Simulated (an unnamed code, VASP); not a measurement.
**Two plane-wave programs on Zn2Si3N**

```
CELL_PARAMETERS angstrom
2.47643 1.42977 4.05558
-2.47643 1.42977 4.05558
0.00000 -2.85953 4.05558
ATOMIC_POSITIONS crystal
Zn 0.12401 0.12401 0.12401
Zn 0.87599 0.87599 0.87599
Si 0.50000 0.00000 0.50000
Si 0.00000 0.50000 0.50000
Si 0.50000 0.50000 0.00000
N 0.50000 0.50000 0.50000
```

Change from the starting cell: species swapped into the Er2Al3Ga type (R-3m, No. 166).

Alike in both runs: task single point; functional PBE; k mesh 6 × 6 × 6; occupations gaussian, width 0.1 eV; collinear spin.

|  | VASP | unnamed code |
| --- | --- | --- |
| version | VASP 6.6.1 | unnamed code |
| potentials or method | VASP PAW PBE potentials, release 64 (Zn, Si, N) | scalar-relativistic, plane waves, PAW |
| plane-wave cutoff (eV) | 520 | 420 |
| valence electrons in the cell | 41 | 41 |

```csv
,VASP,unnamed code,unnamed code less VASP
gap on the k mesh at the Fermi level (eV),none,none,-
pressure (GPa),-2.0,-2.1,-0.06
"traceless stress, the component that is largest in VASP (GPa)",-8.03,-8.08,-0.047
rms of the force components (eV/Å),0.025,0.025,0.0000
net moment per atom (μB),0.00,0.00,0.000
```

Atom by atom the forces differ by 0.000 eV/Å (rms over components). A gap of «none» marks a metal or a gap that the smearing closes. The unnamed code's warnings: seeded moment not kept.

Run times:

|  | VASP | unnamed code |
| --- | --- | --- |
| wall time | not given | 20 s |
| run on | 1 core | 1 thread |
| processor | Intel Xeon 6975P-C (Granite Rapids) | AMD EPYC 7R43 (Zen 3) |
| launch command | `mpirun -np 1 vasp_std > vasp.out` | `dft run input.yaml --threads 1 --pin off --max-ram 2560MiB --backend cpu --events-out ev --progress --plain --runs-dir out` |

Each run was timed once on a shared host, so it is rough. A time includes anything else that the run computed. The unnamed code was a development build. These times show the scale of the cost.
